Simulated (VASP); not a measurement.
# P (Imma) in VASP: further runs

Runs on P. Level: PBE. Tasks: single point, relaxation of cell and atoms.

Program: VASP 6.6.1. These are calculated values, not measurements. Logs are shortened: lines on timing, memory, paths and dates and some standing lists are left out, and cuts for length are marked.

## Step 1: The cell of the first run

Symmetry: Imma, No. 74, orthorhombic system. The conventional cell has a = 3.424 Å, b = 5.044 Å, c = 3.707 Å, α = 90.00°, β = 90.00°, γ = 90.00°. Within 3.0 Å of P (site symmetry mm2) lie 6 P at 2.27 to 2.80 Å.

## Step 2: Single point, PBE

Input file INCAR:

```
ALGO     = Normal         # electronic algorithm
EDIFF    = 1E-6           # SCF threshold, eV
ENCUT    = 520            # plane-wave cutoff, eV
GGA      = PE             # functional
ISIF     = 2              # what is computed and relaxed
ISMEAR   = 0              # smearing method
LASPH    = True           # aspherical terms in the spheres
LCHARG   = True           # write CHGCAR
LELF     = True           # ELF
LREAL    = False          # projectors in reciprocal space
LVHAR    = True         
LWAVE    = False          # write WAVECAR
NBANDS   = 12             # bands
NELM     = 80             # most SCF steps
PREC     = Accurate       # precision mode
SIGMA    = 0.1            # smearing width, eV
```

Input file KPOINTS:

```
k-points
0
Gamma
  18 18 18
```

Input file POSCAR:

```
P
1.0
   -1.7118333388      2.5221508816      1.8537084193
    1.7118333388     -2.5221508816      1.8537084193
    1.7118333388      2.5221508816     -1.8537084193
P
2
Direct
    0.7984840842      0.0484840842      0.7500000000
    0.2015159158      0.9515159158      0.2500000000
```

Potentials or basis: VASP PAW PBE potentials, release 64 (P).

Run with:

```bash
cat potpaw_PBE.64/P/POTCAR > POTCAR
mpirun -np 1 vasp_std > vasp.out
```

OUTCAR:

```text
EDIFF = 1E-6
   ENCUT = 520
   GGA = PE
   ISIF = 2
   ISMEAR = 0
   LASPH = True
   LREAL = False
   NELM = 80
   PREC = Accurate

 ion  position               nearest neighbor table
   1  0.798  0.048  0.750-   2 2.27   2 2.27   2 2.55   2 2.55   2 2.80   2 2.80
   2  0.202  0.952  0.250-   1 2.27   1 2.27   1 2.55   1 2.55   1 2.80   1 2.80

  LATTYP: Found a body centered orthorhombic cell.
 ALAT       =     3.4236666776
 B/A-ratio  =     1.0828790264
 C/A-ratio  =     1.4733624030

  Lattice vectors:

 A1 = (   1.7118333388,  -2.5221508816,  -1.8537084193)
 A2 = (  -1.7118333388,  -2.5221508816,   1.8537084193)
 A3 = (  -1.7118333388,   2.5221508816,  -1.8537084193)

Analysis of symmetry for initial positions (statically):
=====================================================================
 Subroutine PRICEL returns:
 Original cell was already a primitive cell.

 Routine SETGRP: Setting up the symmetry group for a
 body centered orthorhombic supercell.

 Subroutine GETGRP returns: Found  8 space group operations
 (whereof  4 operations were pure point group operations)
 out of a pool of  8 trial point group operations.

The static configuration has the point symmetry C_2h.
 The point group associated with its full space group is D_2h.

Analysis of symmetry for dynamics (positions and initial velocities):
=====================================================================
 Subroutine PRICEL returns:
 Original cell was already a primitive cell.

 Routine SETGRP: Setting up the symmetry group for a
 body centered orthorhombic supercell.

 Subroutine GETGRP returns: Found  8 space group operations
 (whereof  4 operations were pure point group operations)
 out of a pool of  8 trial point group operations.

The dynamic configuration has the point symmetry C_2h.
 The point group associated with its full space group is D_2h.

 Subroutine INISYM returns: Found  8 space group operations
 (whereof  4 operations are pure point group operations),
 and found     1 'primitive' translations

----------------------------------------------------------------------------------------

                                     Primitive cell

  volume of cell :      32.0136

  direct lattice vectors                    reciprocal lattice vectors
    -1.711833339  2.522150882  1.853708419     0.000000000  0.198243493  0.269729584
     1.711833339 -2.522150882  1.853708419     0.292084509  0.000000000  0.269729584
     1.711833339  2.522150882 -1.853708419     0.292084509  0.198243493  0.000000000

  length of vectors
     3.567611716  3.567611716  3.567611716     0.334745471  0.397576922  0.353006859

[... 92 lines left out ...]
   NUPDOWN=      -1.0000    fix difference up-down
   EMIN   =  10.00;   EMAX   =-10.00  energy-range for DOS
   EFERMI =   0.00;   METHOD = LEGACY
   ISMEAR =     0;   SIGMA  =   0.10  broadening in eV -4-tet -1-fermi 0-gaus
   EFERMI_NEDOS =   21; number of points for ismear=-14 and -15
   IALGO  =     38    algorithm
   IMIX   =      4    mixing-type and parameters
     AMIX     =   0.40;   BMIX     =  1.00
     AMIX_MAG =   1.60;   BMIX_MAG =  1.00
  volume/ion in A,a.u.               =      16.01       108.02
  Fermi-wavevector in a.u.,A,eV,Ry     =   1.110785  2.099080 16.787471  1.233844
  Thomas-Fermi vector in A             =   2.247341
   LORBIT       =      0    0 simple, 1 ext, 2 COOP (PROOUT), +10 PAW based schemes
   GGA     = PE    functional components
   LHFCALC =     F    Hartree Fock is set to
   AEXX    =    0.0000 exact exchange contribution
   IVDW    =     0    specifies the selected vdW correction
   LEPSILON=     F    determine dielectric tensor
   LRPA    =     F    only Hartree local field effects (RPA)
 non-spin polarized calculation
 Gauss-broadening in eV      SIGMA  =   0.10
  energy-cutoff  :      520.00
  volume of cell :       32.01
 maximum number of plane-waves:       877
   NGX = 13   NGY = 13   NGZ = 13

 number of electron      10.0000000 magnetization

 Free energy of the ion-electron system (eV)
  ---------------------------------------------------
  ext. energy  EPLUGINS =         0.00000000
  ---------------------------------------------------
  free energy    TOTEN  =       -10.63271040 eV

  energy without entropy =      -10.63159484  energy(sigma->0) =      -10.63215262

 E-fermi :   8.8162     XC(G=0): -10.8094

 val. band max:        8.8098188617   @ k =   0.4444   0.3333   0.1111
 cond. band min:       8.8224403712   @ k =  -0.1667  -0.1667   0.1111
 fundamental gap:      0.0126215095
 Fermi energy:         8.8162023891

 k-point     1 :       0.0000    0.0000    0.0000
  band No.  band energies     occupation
      1      -7.4121      2.00000
      2       5.6967      2.00000
      3       5.8273      2.00000
      4       6.0630      2.00000
      5       6.5860      2.00000
      6      10.5989      0.00000
      7      11.3264      0.00000
      8      12.8985      0.00000
      9      13.9220      0.00000
     10      15.1021      0.00000
     11      15.5347      0.00000
     12      15.6346      0.00000
[... 331 lines left out ...]
 k-point    24 :      -0.2778    0.0556   -0.0000
  band No.  band energies     occupation
      1      -6.5489      2.00000
      2       1.1716      2.00000
      3       5.3556      2.00000
      4       6.6985      2.00000
      5       8.1239      2.00000
      6       9.8857      0.00000
      7      10.4516      0.00000
      8      11.5884      0.00000
      9      14.6349      0.00000
     10      15.0943      0.00000
     11      16.3495      0.00000
     12      19.3265      0.00000

 [... further k-points ...]

------------------------ aborting loop because EDIFF is reached ----------------------------------------

  FORCE on cell =-STRESS in cart. coord.  units (eV):
  Direction    XX          YY          ZZ          XY          YZ          ZX
  --------------------------------------------------------------------------------------
  -------------------------------------------------------------------------------------
  Total       -0.0772369     -0.0287493     -0.0432987      0.0000000      0.0000000      0.0000000
  in kB       -3.8654622     -1.4388137     -2.1669625      0.0000000      0.0000000      0.0000000
  external PRESSURE =      -2.4904128 kB  Pullay stress =       0.0000000 kB

 VOLUME and BASIS-vectors are now :
 -----------------------------------------------------------------------------
  energy-cutoff  :      520.00
  volume of cell :       32.01
      direct lattice vectors                 reciprocal lattice vectors
    -1.711833339  2.522150882  1.853708419     0.000000000  0.198243493  0.269729584
     1.711833339 -2.522150882  1.853708419     0.292084509  0.000000000  0.269729584
     1.711833339  2.522150882 -1.853708419     0.292084509  0.198243493  0.000000000

 POSITION                                       TOTAL-FORCE (eV/Angst)
 -----------------------------------------------------------------------------------
      0.00000      3.78323      0.17975        -0.000000      0.000000      0.050616
      1.71183     -1.26108      1.67396         0.000000     -0.000000     -0.050616
 -----------------------------------------------------------------------------------
    total drift:                                0.000000      0.000000     -0.000000

  FREE ENERGIE OF THE ION-ELECTRON SYSTEM (eV)
  ---------------------------------------------------
  free  energy   TOTEN  =       -10.6327104037 eV

  energy  without entropy=      -10.6315948385  energy(sigma->0) =      -10.63215262
```

It took 3.7 min on 1 thread of Intel Xeon Platinum 8259CL at 2.50GHz (Skylake/Cascade Lake), shared host; peak memory 0.35 GiB.

What came out:

- Free energy: -10.6327 eV
- Pressure: -0.2 GPa
- Largest force: 0.051 eV/Å
- Band gap on the k mesh: zero (bands 5 and 6 overlap by 1.08 eV)

Forces in eV/Å, atoms in the order of the input:
```
P    0.000  0.000  0.051
P    0.000  0.000 -0.051
```

Levels at points of the mesh, in eV from the Fermi level:
| k point | band 3 | band 4 | band 5 | band 6 | band 7 | band 8 |
| --- | --- | --- | --- | --- | --- | --- |
| (0.00, 0.00, 0.00) | -2.99 | -2.75 | -2.23 | 1.78 | 2.51 | 4.08 |
| (0.50, 0.00, 0.00) | -3.08 | -1.67 | -1.56 | 0.33 | 0.55 | 1.73 |
| (0.00, 0.50, 0.00) | -6.59 | -5.35 | -5.11 | 0.56 | 6.75 | 7.02 |
| (0.50, 0.50, 0.00) | -3.20 | -3.20 | -0.14 | -0.14 | 0.26 | 0.26 |
| (0.50, 0.50, 0.50) | -7.90 | -5.23 | -5.07 | 0.31 | 6.50 | 8.09 |

## Step 3: Relaxation of cell and atoms, PBE

This run uses another cell than the first one, of 14.23 Å³/atom.

Input file INCAR:

```
  PREC = Accurate
  ENCUT = 600
  EDIFF = 1E-7
  ISMEAR = 0
  SIGMA = 0.1
  LREAL = F
  LASPH = T
  NELM = 80
  ALGO = Normal
  ISIF = 3
  LWAVE = F
  LCHARG = F
  GGA = PE
  IBRION = 2
  NSW = 70
  EDIFFG = -0.005
```

Input file KPOINTS:

```
Automatic mesh
0
Gamma
  18 18 18
```

Input file POSCAR:

```
P
1.0
   -1.7067091301      2.4241684268      1.7201900328
    1.7067091301     -2.4241684268      1.7201900328
    1.7067091301      2.4241684268     -1.7201900328
P
2
Direct
    0.7744344120      0.0244344120      0.7500000000
    0.2255655880      0.9755655880      0.2500000000
```

Potentials or basis: VASP PAW PBE potentials, release 64 (P).

Run with:

```bash
cat potpaw_PBE.64/P/POTCAR > POTCAR
mpirun -np 1 vasp_std > vasp.out
```

OUTCAR:

```text
PREC = Accurate
   ENCUT = 600
   EDIFF = 1E-7
   ISMEAR = 0
   LREAL = F
   LASPH = T
   NELM = 80
   ISIF = 3
   GGA = PE
   IBRION = 2
   NSW = 70
   EDIFFG = -0.005

 ion  position               nearest neighbor table
   1  0.774  0.024  0.750-   2 2.31   2 2.31   2 2.43   2 2.43   2 2.55   2 2.55
   2  0.226  0.976  0.250-   1 2.31   1 2.31   1 2.43   1 2.43   1 2.55   1 2.55

  LATTYP: Found a body centered orthorhombic cell.
 ALAT       =     3.4134182602
 B/A-ratio  =     1.0078987699
 C/A-ratio  =     1.4203758473

  Lattice vectors:

 A1 = (   1.7067091301,  -2.4241684268,  -1.7201900328)
 A2 = (  -1.7067091301,  -2.4241684268,   1.7201900328)
 A3 = (  -1.7067091301,   2.4241684268,  -1.7201900328)

Analysis of symmetry for initial positions (statically):
=====================================================================
 Subroutine PRICEL returns:
 Original cell was already a primitive cell.

 Routine SETGRP: Setting up the symmetry group for a
 body centered orthorhombic supercell.

 Subroutine GETGRP returns: Found  8 space group operations
 (whereof  4 operations were pure point group operations)
 out of a pool of  8 trial point group operations.

The static configuration has the point symmetry C_2h.
 The point group associated with its full space group is D_2h.

Analysis of symmetry for dynamics (positions and initial velocities):
=====================================================================
 Subroutine PRICEL returns:
 Original cell was already a primitive cell.

 Routine SETGRP: Setting up the symmetry group for a
 body centered orthorhombic supercell.

 Subroutine GETGRP returns: Found  8 space group operations
 (whereof  4 operations were pure point group operations)
 out of a pool of  8 trial point group operations.

The dynamic configuration has the point symmetry C_2h.
 The point group associated with its full space group is D_2h.

 Subroutine INISYM returns: Found  8 space group operations
 (whereof  4 operations are pure point group operations),
 and found     1 'primitive' translations

----------------------------------------------------------------------------------------

                                     Primitive cell

  volume of cell :      28.4681
[... 113 lines left out ...]
   LORBIT       =      0    0 simple, 1 ext, 2 COOP (PROOUT), +10 PAW based schemes
   GGA     = PE    functional components
   LHFCALC =     F    Hartree Fock is set to
   AEXX    =    0.0000 exact exchange contribution
   IVDW    =     0    specifies the selected vdW correction
   LEPSILON=     F    determine dielectric tensor
   LRPA    =     F    only Hartree local field effects (RPA)
 conjugate gradient relaxation of ions
 non-spin polarized calculation
 Gauss-broadening in eV      SIGMA  =   0.10
  energy-cutoff  :      600.00
  volume of cell :       28.47
 maximum number of plane-waves:       966
   NGX = 13   NGY = 13   NGZ = 13

--------------------------------------- Ionic step        1  -------------------------------------------

 number of electron      10.0000000 magnetization

 Free energy of the ion-electron system (eV)
  ---------------------------------------------------
  ext. energy  EPLUGINS =         0.00000000
  ---------------------------------------------------
  free energy    TOTEN  =       -10.56106655 eV

  energy without entropy =      -10.55872673  energy(sigma->0) =      -10.55989664

 E-fermi :  10.2136     XC(G=0): -11.3667

 val. band max:       10.2048586240   @ k =   0.1111  -0.0556   0.0556
 cond. band min:      10.2149065900   @ k =  -0.2222   0.2222   0.0556
 fundamental gap:      0.0100479660
 Fermi energy:        10.2135681418

 k-point     1 :       0.0000    0.0000    0.0000
  band No.  band energies     occupation
      1      -6.8007      2.00000
      2       7.6088      2.00000
      3       7.7191      2.00000
      4       7.8510      2.00000
      5       8.5946      2.00000
      6      13.6806      0.00000
      7      13.7277      0.00000
      8      14.6240      0.00000
      9      15.1392      0.00000
[... 377 lines left out ...]
  FREE ENERGIE OF THE ION-ELECTRON SYSTEM (eV)
  ---------------------------------------------------
  free  energy   TOTEN  =       -10.5837726842 eV

  energy  without entropy=      -10.5812064869  energy(sigma->0) =      -10.58248959

[... ionic steps 4 to 19 ...]

--------------------------------------- Ionic step       20  -------------------------------------------

 number of electron      10.0000000 magnetization

------------------------ aborting loop because EDIFF is reached ----------------------------------------
[... 67 lines left out ...]
--------------------------------------- Ionic step       22  -------------------------------------------

 number of electron      10.0000000 magnetization

 Free energy of the ion-electron system (eV)
  ---------------------------------------------------
  ext. energy  EPLUGINS =         0.00000000
  ---------------------------------------------------
  free energy    TOTEN  =       -10.63261714 eV

  energy without entropy =      -10.63156426  energy(sigma->0) =      -10.63209070

 E-fermi :   8.8101     XC(G=0): -10.8010

 val. band max:        8.8013718406   @ k =   0.4444   0.3333   0.1111
 cond. band min:       8.8104845910   @ k =   0.4444   0.3889   0.0556
 fundamental gap:      0.0091127503
 Fermi energy:         8.8100996706

 k-point     1 :       0.0000    0.0000    0.0000
  band No.  band energies     occupation
      1      -7.4290      2.00000
      2       5.6588      2.00000
      3       5.7887      2.00000
      4       6.0405      2.00000
      5       6.5804      2.00000
      6      10.5058      0.00000
      7      11.2829      0.00000
      8      12.8769      0.00000
      9      13.9429      0.00000
[... 305 lines left out ...]
  FREE ENERGIE OF THE ION-ELECTRON SYSTEM (eV)
  ---------------------------------------------------
  free  energy   TOTEN  =       -10.6326171356 eV

  energy  without entropy=      -10.6315642609  energy(sigma->0) =      -10.63209070

 reached required accuracy - stopping structural energy minimisation
```

OSZICAR:

```text
N       E                     dE             d eps       ncg     rms          rms(c)
DAV:   1     0.221477732824E+02    0.22148E+02   -0.51361E+03 15586   0.109E+03
DAV:   2    -0.968465051013E+01   -0.31832E+02   -0.30892E+02 22824   0.128E+02
DAV:   3    -0.105631256962E+02   -0.87848E+00   -0.86632E+00 20570   0.231E+01
[... 175 lines left out ...]
       N       E                     dE             d eps       ncg     rms          rms(c)
DAV:   1    -0.106326200176E+02   -0.45992E-05   -0.12291E-04 17943   0.695E-02    0.110E-02
DAV:   2    -0.106326181999E+02    0.18177E-05   -0.36840E-06 18177   0.149E-02    0.598E-03
DAV:   3    -0.106326172080E+02    0.99192E-06   -0.21544E-06 18756   0.909E-03    0.173E-03
DAV:   4    -0.106326171356E+02    0.72372E-07   -0.33867E-08  8227   0.164E-03
  22 F= -.10632617E+02 E0= -.10632091E+02  d E =-.170107E-05
```

Wall time 32 min (1 thread of Intel Xeon Platinum 8259CL at 2.50GHz (Skylake/Cascade Lake), shared host); peak memory 0.4 GiB.

What came out:

```yaml
Free_energy: -10.6326 eV
Relaxed_volume: 16.03 Å³/atom
Relaxed_cell: a = 3.569 Å, b = 3.569 Å, c = 3.569 Å, α = 122.80°, β = 90.04°, γ = 117.24°
Space_group_after_relaxing_to_0.1_Å: Imma (No. 74)
Energy_gained_by_relaxing: 35.8 meV/atom
Ionic_steps: 22
Pressure_after_relaxing: 0.0 GPa
Band_gap_on_the_k_mesh: zero (bands 5 and 6 overlap by 1.07 eV)
```

The path:
```tsv
step	energy change (eV)	largest force (eV/Å)	pressure (GPa)	volume (Å³)
1	0.0000	0.0278	5.33	28.47
2	-0.0195	0.3797	-1.85	30.46
3	-0.0227	0.2828	-0.04	29.89
4	-0.0312	0.2834	0.05	30.13
5	-0.0552	0.1306	0.73	30.83
6	-0.0144	1.0096	2.53	32.26
7	-0.0601	0.0724	1.09	31.14
8	-0.0647	0.0953	0.70	31.43
9	-0.0689	0.1427	0.06	32.03
10	-0.0690	0.1530	-0.05	32.15
11	-0.0707	0.0698	-0.14	32.10
12	-0.0713	0.0210	-0.24	32.05
13	-0.0715	0.0074	-0.01	31.99
14	-0.0715	0.0029	0.07	31.96
15	-0.0715	0.0024	0.08	31.96
16	-0.0715	0.0062	0.05	31.98
17	-0.0715	0.0139	-0.01	32.01
18	-0.0715	0.0100	0.00	32.02
19	-0.0715	0.0059	0.01	32.03
20	-0.0715	0.0022	0.04	32.05
21	-0.0715	0.0006	0.03	32.04
22	-0.0716	0.0016	-0.01	32.06
```

Final structure:
```xyz
2
Lattice="-1.7087 2.5232 1.8588 1.7087 -2.5232 1.8588 1.7087 2.5232 -1.8588" Properties=species:S:1:pos:R:3 pbc="T T T"
P     0.0000    3.7848    0.1846
P     1.7087   -1.2616    1.6742
```
